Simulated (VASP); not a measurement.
# In4Sb3As (P-4m2) in VASP: a series of runs

In4Sb3As is run at these levels: PBE; tasks: single point.

Everything below comes from runs of VASP 6.6.1. Logs are shortened: lines on timing, memory, paths and dates and some standing lists are left out, and cuts for length are marked.

## Step 1: The cell of the first run

It takes space group P-4m2 (No. 115, tetragonal). The conventional cell has a = 4.527 Å, b = 4.527 Å, c = 12.751 Å, α = 90.00°, β = 90.00°, γ = 90.00°. As (site symmetry -4m2) has 4 In at 2.68 Å within 3.5 Å. In (site symmetry 2mm) has 2 As at 2.68 Å and 2 Sb at 2.80 Å within 3.5 Å. In (site symmetry 2mm) has 4 Sb at 2.80 Å within 3.7 Å. Within 3.7 Å of Sb (site symmetry 2mm) lie 4 In at 2.80 Å. Sb (site symmetry -4m2) has 4 In at 2.80 Å within 3.7 Å.

## Step 2: Single point, PBE (32.67 Å³/atom)

Input file INCAR:

```
SYSTEM = In4Sb3As
  PREC = Accurate
  ENCUT = 520
  EDIFF = 1E-6
  ISMEAR = -1
  SIGMA = 0.02
  LREAL = .FALSE.
  LASPH = .TRUE.
  NELM = 60
  ALGO = Normal
  ISIF = 2
  LWAVE = .FALSE.
  LCHARG = .FALSE.
  GGA = PE
  NBANDS = 46
```

Input file KPOINTS:

```
regular mesh
0
G
  4 4 2
  0 0 0
```

Input file POSCAR:

```
In4Sb3As
1.0
    4.5270162590      0.0000000000      0.0000000000
    0.0000000000      4.5270162590      0.0000000000
    0.0000000000      0.0000000000     12.7512321915
As In Sb
1 4 3
Direct
    0.0000000000      0.0000000000      0.0000000000
    0.0000000000      0.5000000000      0.8873660036
    0.5000000000      0.0000000000      0.6293167863
    0.0000000000      0.5000000000      0.3706832137
    0.5000000000      0.0000000000      0.1126339964
    0.5000000000      0.5000000000      0.7582327341
    0.0000000000      0.0000000000      0.5000000000
    0.5000000000      0.5000000000      0.2417672659
```

Potentials or basis: VASP PAW PBE potentials, release 64 (As, In_d, Sb).

Run with:

```
$ cat potpaw_PBE.64/As/POTCAR potpaw_PBE.64/In_d/POTCAR potpaw_PBE.64/Sb/POTCAR > POTCAR
$ mpirun -np 1 vasp_std > vasp.out
```

OUTCAR:

```text
SYSTEM = In4Sb3As
   PREC = Accurate
   ENCUT = 520
   EDIFF = 1E-6
   ISMEAR = -1
   LREAL = .FALSE.
   LASPH = .TRUE.
   NELM = 60
   ISIF = 2
   GGA = PE

 ion  position               nearest neighbor table
   1  0.000  0.000  0.000-   2 2.68   5 2.68   2 2.68   5 2.68
   2  0.000  0.500  0.887-   1 2.68   1 2.68   6 2.80   6 2.80
   3  0.500  0.000  0.629-   6 2.80   6 2.80   7 2.80   7 2.80
   4  0.000  0.500  0.371-   8 2.80   8 2.80   7 2.80   7 2.80
   5  0.500  0.000  0.113-   1 2.68   1 2.68   8 2.80   8 2.80
   6  0.500  0.500  0.758-   3 2.80   3 2.80   2 2.80   2 2.80
   7  0.000  0.000  0.500-   3 2.80   4 2.80   4 2.80   3 2.80
   8  0.500  0.500  0.242-   4 2.80   4 2.80   5 2.80   5 2.80

  LATTYP: Found a simple tetragonal cell.
 ALAT       =     4.5270162590
 C/A-ratio  =     2.8166967959

  Lattice vectors:

 A1 = (   4.5270162590,   0.0000000000,   0.0000000000)
 A2 = (   0.0000000000,   4.5270162590,   0.0000000000)
 A3 = (   0.0000000000,   0.0000000000,  12.7512321915)

Analysis of symmetry for initial positions (statically):
=====================================================================
 Subroutine PRICEL returns:
 Original cell was already a primitive cell.

 Routine SETGRP: Setting up the symmetry group for a
 simple tetragonal supercell.

 Subroutine GETGRP returns: Found  8 space group operations
 (whereof  8 operations were pure point group operations)
 out of a pool of 16 trial point group operations.

The static configuration has the point symmetry D_2d.

Analysis of symmetry for dynamics (positions and initial velocities):
=====================================================================
 Subroutine PRICEL returns:
 Original cell was already a primitive cell.

 Routine SETGRP: Setting up the symmetry group for a
 simple tetragonal supercell.

 Subroutine GETGRP returns: Found  8 space group operations
 (whereof  8 operations were pure point group operations)
 out of a pool of 16 trial point group operations.

The dynamic configuration has the point symmetry D_2d.

 Subroutine INISYM returns: Found  8 space group operations
 (whereof  8 operations are pure point group operations),
 and found     1 'primitive' translations

----------------------------------------------------------------------------------------

                                     Primitive cell

  volume of cell :     261.3222

  direct lattice vectors                    reciprocal lattice vectors
     4.527016259  0.000000000  0.000000000     0.220896048  0.000000000  0.000000000
     0.000000000  4.527016259  0.000000000     0.000000000  0.220896048  0.000000000
     0.000000000  0.000000000 12.751232191     0.000000000  0.000000000  0.078423793

  length of vectors
     4.527016259  4.527016259 12.751232191     0.220896048  0.220896048  0.078423793

  position of ions in fractional coordinates (direct lattice)
     0.000000000  0.000000000  0.000000000
     0.000000000  0.500000000  0.887366004
     0.500000000  0.000000000  0.629316786
     0.000000000  0.500000000  0.370683214
     0.500000000  0.000000000  0.112633996
     0.500000000  0.500000000  0.758232734
     0.000000000  0.000000000  0.500000000
     0.500000000  0.500000000  0.241767266

  ion indices of the primitive-cell ions
   primitive index   ion index
                 1           1
                 2           2
                 3           3
                 4           4
                 5           5
                 6           6
                 7           7
                 8           8

----------------------------------------------------------------------------------------

 KPOINTS: regular mesh

Automatic generation of k-mesh.
 Grid dimensions read from file:
 generate k-points for:    4    4    2

 Generating k-lattice:

  Cartesian coordinates                     Fractional coordinates (reciprocal lattice)
     0.055224012  0.000000000  0.000000000     0.250000000  0.000000000  0.000000000
     0.000000000  0.055224012  0.000000000     0.000000000  0.250000000  0.000000000
     0.000000000  0.000000000  0.039211897     0.000000000  0.000000000  0.500000000

  Length of vectors
     0.055224012  0.055224012  0.039211897

  Shift w.r.t. Gamma in fractional coordinates (k-lattice)
     0.000000000  0.000000000  0.000000000

 Subroutine IBZKPT returns following result:
 ===========================================

 Found     12 irreducible k-points:

 Following reciprocal coordinates:
            Coordinates               Weight
  0.000000  0.000000  0.000000      1.000000
  0.250000  0.000000  0.000000      4.000000
  0.500000  0.000000  0.000000      2.000000
  0.250000  0.250000  0.000000      4.000000
  0.500000  0.250000  0.000000      4.000000
  0.500000  0.500000  0.000000      1.000000
  0.000000  0.000000  0.500000      1.000000
  0.250000  0.000000  0.500000      4.000000
  0.500000  0.000000  0.500000      2.000000
  0.250000  0.250000  0.500000      4.000000
  0.500000  0.250000  0.500000      4.000000
  0.500000  0.500000  0.500000      1.000000
   k-points           NKPTS =     12   k-points in BZ     NKDIM =     12   number of bands    NBANDS=     46
   number of dos      NEDOS =    301   number of ions     NIONS =      8
   total plane-waves  NPLWV = 124416
   dimension x,y,z NGX =    36 NGY =   36 NGZ =   96
   dimension x,y,z NGXF=    72 NGYF=   72 NGZF=  192
   ions per type =               1   4   3
   NGX,Y,Z   is equivalent  to a cutoff of  13.22, 13.22, 12.52 a.u.
   NGXF,Y,Z  is equivalent  to a cutoff of  26.44, 26.44, 25.03 a.u.
 SYSTEM =  In4Sb3As
   PREC   = accura    normal or accurate (medium, high low for compatibility)
   ISTART =      0    job   : 0-new  1-cont  2-samecut
   ICHARG =      2    charge: 1-file 2-atom 10-const
   ISPIN  =      1    spin polarized calculation?
   LNONCOLLINEAR =      F non collinear calculations
   LSORBIT =      F    spin-orbit coupling
   LASPH  =      T    aspherical Exc in radial PAW
   ENCUT  =  520.0 eV  38.22 Ry    6.18 a.u.   8.42  8.42 23.71*2*pi/ulx,y,z
   NELM   =     60;   NELMIN=  2; NELMDL= -5     # of ELM steps
   EDIFF  = 0.1E-05   stopping-criterion for ELM
   LREAL  =      F    real-space projection
   EDIFFG = 0.1E-04   stopping-criterion for IOM
   NSW    =      0    number of steps for IOM
   IBRION =     -1    ionic relax: 0-MD 1-quasi-New 2-CG
   NFREE  =      0    steps in history (QN), initial steepest desc. (CG)
   ISIF   =      2    stress and relaxation
   ISYM   =      2    0-nonsym 1-usesym 2-fastsym
   POTIM  = 0.5000    time-step for ionic-motion
   TEBEG  =    0.0;   TEEND  =   0.0 temperature during run
   PSTRESS=    0.0 pullay stress
   NELECT =      72.0000    total number of electrons
   NUPDOWN=      -1.0000    fix difference up-down
   EMIN   =  10.00;   EMAX   =-10.00  energy-range for DOS
   EFERMI =   0.00;   METHOD = LEGACY
   ISMEAR =    -1;   SIGMA  =   0.02  broadening in eV -4-tet -1-fermi 0-gaus
   EFERMI_NEDOS =   21; number of points for ismear=-14 and -15
   IALGO  =     38    algorithm
   IMIX   =      4    mixing-type and parameters
     AMIX     =   0.40;   BMIX     =  1.00
     AMIX_MAG =   1.60;   BMIX_MAG =  1.00
  volume/ion in A,a.u.               =      32.67       220.44
  Fermi-wavevector in a.u.,A,eV,Ry     =   1.065271  2.013071 15.439932  1.134803
  Thomas-Fermi vector in A             =   2.200817
   LORBIT       =      0    0 simple, 1 ext, 2 COOP (PROOUT), +10 PAW based schemes
   GGA     = PE    functional components
   LHFCALC =     F    Hartree Fock is set to
   AEXX    =    0.0000 exact exchange contribution
   IVDW    =     0    specifies the selected vdW correction
   LEPSILON=     F    determine dielectric tensor
   LRPA    =     F    only Hartree local field effects (RPA)
 non-spin polarized calculation
  energy-cutoff  :      520.00
  volume of cell :      261.32
 maximum number of plane-waves:      7060
 NGX is ok and might be reduce to    36
   NGX = 17   NGY = 17   NGZ = 47

 number of electron      72.0000031 magnetization

 Free energy of the ion-electron system (eV)
  ---------------------------------------------------
  ext. energy  EPLUGINS =         0.00000000
  ---------------------------------------------------
  free energy    TOTEN  =       -28.12757096 eV

  energy without entropy =      -28.12544154  energy(sigma->0) =      -28.12650625

 E-fermi :   4.9402     XC(G=0):  -8.7361

 val. band max:        4.9361550018   @ k =   0.0000   0.0000   0.0000
 cond. band min:       5.2605568812   @ k =   0.5000   0.0000   0.0000
 fundamental gap:      0.3244018795
 Fermi energy:         4.9402077342

 k-point     1 :       0.0000    0.0000    0.0000
  band No.  band energies     occupation
      1      -9.7621      2.00000
      2      -9.6942      2.00000
      3      -9.6862      2.00000
      4      -9.6626      2.00000
      5      -9.6626      2.00000
      6      -9.6449      2.00000
[... 38 lines left out ...]
     45       8.0757      0.00000
     46       8.1202      0.00000

 k-point     2 :       0.2500    0.0000    0.0000
  band No.  band energies     occupation
      1      -9.7536      2.00000
      2      -9.6993      2.00000
      3      -9.6911      2.00000
      4      -9.6721      2.00000
      5      -9.6572      2.00000
      6      -9.6355      2.00000
[... 38 lines left out ...]
     45       8.6881      0.00000
     46       9.3735      0.00000

 k-point     3 :       0.5000    0.0000    0.0000
  band No.  band energies     occupation
      1      -9.7501      2.00000
      2      -9.7124      2.00000
      3      -9.6933      2.00000
      4      -9.6872      2.00000
      5      -9.6503      2.00000
      6      -9.6349      2.00000
[... 38 lines left out ...]
     45       9.3030      0.00000
     46       9.3909      0.00000

 k-point     4 :       0.2500    0.2500    0.0000
  band No.  band energies     occupation
      1      -9.7573      2.00000
      2      -9.7114      2.00000
      3      -9.7028      2.00000
      4      -9.6899      2.00000
      5      -9.6358      2.00000
      6      -9.6348      2.00000
[... 38 lines left out ...]
     45       9.5070      0.00000
     46       9.5744      0.00000

 k-point     5 :       0.5000    0.2500    0.0000
  band No.  band energies     occupation
      1      -9.7663      2.00000
      2      -9.7269      2.00000
      3      -9.7128      2.00000
      4      -9.7012      2.00000
      5      -9.6338      2.00000
      6      -9.6237      2.00000
[... 38 lines left out ...]
     45       9.7386      0.00000
     46      10.1888      0.00000

 k-point     6 :       0.5000    0.5000    0.0000
  band No.  band energies     occupation
      1      -9.7829      2.00000
      2      -9.7444      2.00000
      3      -9.7245      2.00000
      4      -9.7147      2.00000
      5      -9.6279      2.00000
      6      -9.6099      2.00000
[... 38 lines left out ...]
     45       9.2449      0.00000
     46       9.3556      0.00000

 k-point     7 :       0.0000    0.0000    0.5000
  band No.  band energies     occupation
      1      -9.7606      2.00000
      2      -9.7085      2.00000
      3      -9.6616      2.00000
      4      -9.6616      2.00000
      5      -9.6609      2.00000
      6      -9.6576      2.00000
[... 38 lines left out ...]
     45       8.7096      0.00000
     46       8.7096      0.00000

 k-point     8 :       0.2500    0.0000    0.5000
  band No.  band energies     occupation
      1      -9.7531      2.00000
      2      -9.7049      2.00000
      3      -9.6863      2.00000
      4      -9.6700      2.00000
      5      -9.6570      2.00000
      6      -9.6389      2.00000
[... 38 lines left out ...]
     45       8.9132      0.00000
     46       8.9219      0.00000

 k-point     9 :       0.5000    0.0000    0.5000
  band No.  band energies     occupation
      1      -9.7501      2.00000
      2      -9.7124      2.00000
      3      -9.6933      2.00000
      4      -9.6872      2.00000
      5      -9.6502      2.00000
      6      -9.6347      2.00000
[... 38 lines left out ...]
     45       9.0875      0.00000
     46       9.1489      0.00000

 k-point    10 :       0.2500    0.2500    0.5000
  band No.  band energies     occupation
      1      -9.7571      2.00000
      2      -9.7085      2.00000
      3      -9.7081      2.00000
      4      -9.6877      2.00000
      5      -9.6362      2.00000
      6      -9.6343      2.00000
[... 38 lines left out ...]
     45       9.3977      0.00000
     46       9.4255      0.00000

 k-point    11 :       0.5000    0.2500    0.5000
  band No.  band energies     occupation
      1      -9.7662      2.00000
      2      -9.7252      2.00000
      3      -9.7152      2.00000
      4      -9.7016      2.00000
      5      -9.6303      2.00000
      6      -9.6231      2.00000
[... 38 lines left out ...]
     45       9.7758      0.00000
     46      10.1833      0.00000

 k-point    12 :       0.5000    0.5000    0.5000
  band No.  band energies     occupation
      1      -9.7827      2.00000
      2      -9.7405      2.00000
      3      -9.7297      2.00000
      4      -9.7157      2.00000
      5      -9.6180      2.00000
      6      -9.6168      2.00000
[... 38 lines left out ...]
     45      11.3252      0.00000
     46      11.3798      0.00000

------------------------ aborting loop because EDIFF is reached ----------------------------------------

  FORCE on cell =-STRESS in cart. coord.  units (eV):
  Direction    XX          YY          ZZ          XY          YZ          ZX
  --------------------------------------------------------------------------------------
  -------------------------------------------------------------------------------------
  Total        5.0456809      5.0456809      4.3042805      0.0000000      0.0000000      0.0000000
  in kB       30.9352833     30.9352833     26.3897262      0.0000000      0.0000000      0.0000000
  external PRESSURE =      29.4200976 kB  Pullay stress =       0.0000000 kB

 VOLUME and BASIS-vectors are now :
 -----------------------------------------------------------------------------
  energy-cutoff  :      520.00
  volume of cell :      261.32
      direct lattice vectors                 reciprocal lattice vectors
     4.527016259  0.000000000  0.000000000     0.220896048  0.000000000  0.000000000
     0.000000000  4.527016259  0.000000000     0.000000000  0.220896048  0.000000000
     0.000000000  0.000000000 12.751232191     0.000000000  0.000000000  0.078423793

 POSITION                                       TOTAL-FORCE (eV/Angst)
 -----------------------------------------------------------------------------------
      0.00000      0.00000      0.00000        -0.000000     -0.000000      0.000000
      0.00000      2.26351     11.31501        -0.000000     -0.000000      0.045106
      2.26351      0.00000      8.02456         0.000000     -0.000000     -0.001503
      0.00000      2.26351      4.72667        -0.000000     -0.000000      0.001503
      2.26351      0.00000      1.43622         0.000000     -0.000000     -0.045106
      2.26351      2.26351      9.66840        -0.000000      0.000000     -0.003046
      0.00000      0.00000      6.37562        -0.000000     -0.000000      0.000000
      2.26351      2.26351      3.08283        -0.000000     -0.000000      0.003046
 -----------------------------------------------------------------------------------
    total drift:                                0.000000      0.000000      0.000000

  FREE ENERGIE OF THE ION-ELECTRON SYSTEM (eV)
  ---------------------------------------------------
  free  energy   TOTEN  =       -28.1275709649 eV

  energy  without entropy=      -28.1254415394  energy(sigma->0) =      -28.12650625
```

Run time: 3.3 min. Hardware: 1 thread of AMD EPYC 7R43 (Zen 3), shared host; peak memory 0.37 GiB.

Results:

| Item | Value |
| --- | --- |
| Free energy | -28.1276 eV |
| Pressure | 2.9 GPa |
| Largest force | 0.045 eV/Å |
| Band gap on the k mesh | zero (filled and empty bands touch) |

Forces on the atoms (eV/Å):
```
As   0.000  0.000  0.000
In   0.000  0.000  0.045
In   0.000  0.000 -0.002
In   0.000  0.000  0.002
In   0.000  0.000 -0.045
Sb   0.000  0.000 -0.003
Sb   0.000  0.000  0.000
Sb   0.000  0.000  0.003
```

Stress tensor (GPa, compression positive):
```
3.09 0.00 0.00
0.00 3.09 0.00
0.00 0.00 2.64
```

Caveat: semilocal functionals underestimate gaps, so a narrow gap can read as zero; spin-orbit coupling is left out, which moves the levels of the heavy elements.

## Step 3: Single point, PBE (33.71 Å³/atom)

This run uses another cell than the first one, of 33.71 Å³/atom.

Input file INCAR:

```
ALGO = Normal ; EDIFF = 1E-7
ENCUT = 520 ; GGA = PE
ISIF = 2 ; ISMEAR = -1
LASPH = True ; LCHARG = False
LREAL = False ; LWAVE = False
NBANDS = 46 ; NELM = 100
PREC = Accurate ; SIGMA = 0.02
```

Input file KPOINTS:

```
k-points
0
Gamma
  4 4 2
```

Edit POSCAR of step 2 so:

```diff
@@ -2,5 +2,5 @@
 1.0
-    4.5270162590      0.0000000000      0.0000000000
-    0.0000000000      4.5270162590      0.0000000000
-    0.0000000000      0.0000000000     12.7512321915
+    4.5746725639      0.0000000000      0.0000000000
+    0.0000000000      4.5746725639      0.0000000000
+    0.0000000000      0.0000000000     12.8854655526
 As In Sb
```

Potentials or basis: VASP PAW PBE potentials, release 64 (As, In_d, Sb).

Run with:

```
$ cat potpaw_PBE.64/As/POTCAR potpaw_PBE.64/In_d/POTCAR potpaw_PBE.64/Sb/POTCAR > POTCAR
$ mpirun -np 1 vasp_std > vasp.out
```

Wall time 3.6 min (1 thread of AMD EPYC 7R43 (Zen 3), shared host); peak memory 0.38 GiB.

Results (log left out):

| Item | Value |
| --- | --- |
| Free energy | -28.2407 eV |
| Pressure | 1.4 GPa |
| Largest force | 0.022 eV/Å |
| Band gap on the k mesh | zero (filled and empty bands touch) |

Forces in eV/Å, atoms in the order of the input:
```
As   0.000  0.000  0.000
In   0.000  0.000  0.022
In   0.000  0.000  0.000
In   0.000  0.000  0.000
In   0.000  0.000 -0.022
Sb   0.000  0.000 -0.002
Sb   0.000  0.000  0.000
Sb   0.000  0.000  0.002
```

Stress tensor (GPa, compression positive):
```
1.54 0.00 0.00
0.00 1.54 0.00
0.00 0.00 1.11
```

Levels at points of the mesh, in eV from the Fermi level:
| k point | band 32 | band 33 | band 34 | band 35 | band 36 | band 37 | band 38 | band 39 | band 40 | band 41 |
| --- | --- | --- | --- | --- | --- | --- | --- | --- | --- | --- |
| (0.00, 0.00, 0.00) | -1.23 | -1.23 | -0.52 | -0.04 | 0.00 | 0.00 | 1.33 | 1.43 | 1.68 | 1.76 |
| (0.50, 0.00, 0.00) | -0.97 | -0.97 | -0.88 | -0.85 | -0.81 | 0.28 | 0.68 | 1.88 | 2.21 | 3.88 |
| (0.50, 0.50, 0.00) | -2.63 | -2.22 | -2.17 | -2.17 | -2.12 | 1.36 | 1.46 | 1.46 | 1.47 | 3.46 |
| (0.00, 0.00, 0.50) | -1.82 | -0.65 | -0.65 | -0.40 | -0.40 | 1.16 | 1.18 | 1.52 | 1.55 | 1.96 |
| (0.50, 0.00, 0.50) | -1.84 | -1.52 | -0.86 | -0.85 | -0.84 | 1.01 | 1.48 | 1.54 | 1.65 | 3.62 |
| (0.50, 0.50, 0.50) | -2.47 | -2.46 | -2.46 | -2.40 | -2.35 | 2.14 | 2.14 | 2.17 | 2.20 | 2.27 |

Caveat: semilocal functionals underestimate gaps, so a narrow gap can read as zero; spin-orbit coupling is left out, which moves the levels of the heavy elements.

[end of part 1 of 2]
